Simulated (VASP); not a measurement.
Here is a VASP 6.6.1 calculation.

File INCAR:

```
PREC = Accurate ; ENCUT = 600
EDIFF = 1E-6 ; ISMEAR = 0
SIGMA = 0.1 ; LREAL = F
LASPH = T ; NELM = 80
ALGO = Normal ; ISIF = 3
LWAVE = F ; LCHARG = F
GGA = PE ; IBRION = 2
NSW = 90 ; EDIFFG = -0.0325
```

The input KPOINTS:

```
Automatic mesh
0
Gamma
  4 4 4
```

The input POSCAR:

```
Ti8H
1.0
    0.0000000000      4.1126771090      4.1126771090
    4.1126771090      0.0000000000      4.1126771090
    4.1126771090      4.1126771090      0.0000000000
Ti H
8 1
Direct
    0.0000000000      0.0000000000      0.0000000000
    0.0000000000      0.0000000000      0.5000000000
    0.0000000000      0.5000000000      0.0000000000
    0.0000000000      0.5000000000      0.5000000000
    0.5000000000      0.0000000000      0.0000000000
    0.5000000000      0.0000000000      0.5000000000
    0.5000000000      0.5000000000      0.0000000000
    0.5000000000      0.5000000000      0.5000000000
    0.2500000000      0.2500000000      0.2500000000
```

Potentials or basis: VASP PAW PBE potentials, release 64 (Ti_sv, H).

Command:

```sh
$ cat potpaw_PBE.64/Ti_sv/POTCAR potpaw_PBE.64/H/POTCAR > POTCAR
$ mpirun -np 1 vasp_std > vasp.out
```

**Question.** Predict the band gap on the k mesh.

**Answer.** Zero (an odd number of electrons rules out a gap without spin polarisation).

**Question.** What does it give for the space group after relaxing (to 0.1 Å)?

**Answer.** Fm-3m (No. 225).

**Question.** What does it give for the relaxed cell?

**Answer.** a = 5.831 Å, b = 5.831 Å, c = 5.831 Å, α = 60.00°, β = 60.00°, γ = 60.00°.

Final structure:
```cif
data_structure
_symmetry_space_group_name_H-M 'P 1'
_symmetry_Int_Tables_number 1
_cell_length_a 5.8307
_cell_length_b 5.8307
_cell_length_c 5.8307
_cell_angle_alpha 60.000
_cell_angle_beta 60.000
_cell_angle_gamma 60.000
_cell_volume 140.17
loop_
_atom_site_label
_atom_site_type_symbol
_atom_site_fract_x
_atom_site_fract_y
_atom_site_fract_z
_atom_site_occupancy
Ti1 Ti 0.00000 0.00000 0.00000 1
Ti2 Ti 0.99433 0.99433 0.50567 1
Ti3 Ti 0.99433 0.50567 0.99433 1
Ti4 Ti 0.99433 0.50567 0.50567 1
Ti5 Ti 0.50567 0.99433 0.99433 1
Ti6 Ti 0.50567 0.99433 0.50567 1
Ti7 Ti 0.50567 0.50567 0.99433 1
Ti8 Ti 0.50000 0.50000 0.50000 1
H1 H 0.25000 0.25000 0.25000 1
```

PBE usually gives volumes a little too large and moduli too small. Zero-point motion and thermal expansion aren't in these numbers.

Run time: the PBE cell relaxation behind this (9 atoms in its input) took 17 min of wall time on one MPI rank of Intel Xeon 8259CL. The host was shared with other jobs.
